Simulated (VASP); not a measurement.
Crystal: TiAl5.

```
CELL_PARAMETERS angstrom
-4.05345 -4.05345 0.00000
0.00000 4.05345 4.05345
-4.05345 4.05345 -4.05345
ATOMIC_POSITIONS crystal
Al 0.00131 0.99984 0.99982
Al 0.84038 0.16974 0.66497
Al 0.33625 0.17238 0.66240
Al 0.66380 0.33341 0.33210
Al 0.49761 0.49885 0.99586
Al 0.00136 0.49800 0.00015
Al 0.83140 0.66551 0.66902
Al 0.33799 0.66377 0.66376
Al 0.66298 0.82616 0.33625
Al 0.16762 0.83800 0.33165
Ti 0.49934 0.99684 0.00036
Ti 0.16821 0.33340 0.33644
```

```yaml
Program: VASP 6.6.1
Task: relaxation of cell and atoms
Functional: PBE
Potentials_or_basis: VASP PAW PBE potentials, release 64 (Al, Ti_sv)
Cutoff: 600 eV
k_mesh: 3 × 3 × 2, shifted
Occupations: gaussian, width 0.1 eV
Spin: no spin polarisation
```

At the start: pressure -3.1 GPa; volume 16.65 Å³/atom.

Q: Where does the relaxation end?

A: Over 8 steps the energy falls by 10.6 meV/atom and the volume is 16.10 Å³/atom (-3.3 %); space group P3m1 (No. 156, to 0.1 Å) before, P-3m1 (No. 164, to 0.1 Å).

The path:
```tsv
step	energy change (eV)	largest force (eV/Å)	pressure (GPa)	volume (Å³)
1	0.0000	0.5225	-3.10	199.80
2	-0.1018	0.2847	1.21	190.63
3	-0.1044	0.3202	0.55	191.84
4	-0.1215	0.1194	0.24	192.42
5	-0.1250	0.0877	0.05	192.82
6	-0.1267	0.0480	-0.06	193.01
7	-0.1271	0.0405	-0.17	193.22
8	-0.1272	0.0386	-0.16	193.18
```

Final structure:
```
Al Ti
1.0
    -3.99523   -3.99622   -0.00232
     0.00130    3.99724    3.99772
    -4.03299    4.03166   -4.03344
Al Ti
10 2
Direct
  0.99933 0.99716 0.00035
  0.83536 0.16728 0.66592
  0.33524 0.16715 0.66546
  0.66741 0.33455 0.33163
  0.50134 0.49953 0.99987
  0.99939 0.50008 0.00027
  0.83591 0.66706 0.66763
  0.33514 0.66706 0.66566
  0.66726 0.83154 0.33237
  0.16491 0.83242 0.33209
  0.50047 0.99898 0.00240
  0.16649 0.33309 0.32913
```

Caveat: the k points lie up to 0.45 Å⁻¹ apart in the final cell, too coarse for converged energies and pressures of a metal.

The PBE cell relaxation behind this (12 atoms in its input) took 60 min (wall time) on one MPI rank of Intel Xeon 8259CL. Launch command: `mpirun -np 1 vasp_std > vasp.out`. The host was shared, so the time is rough.
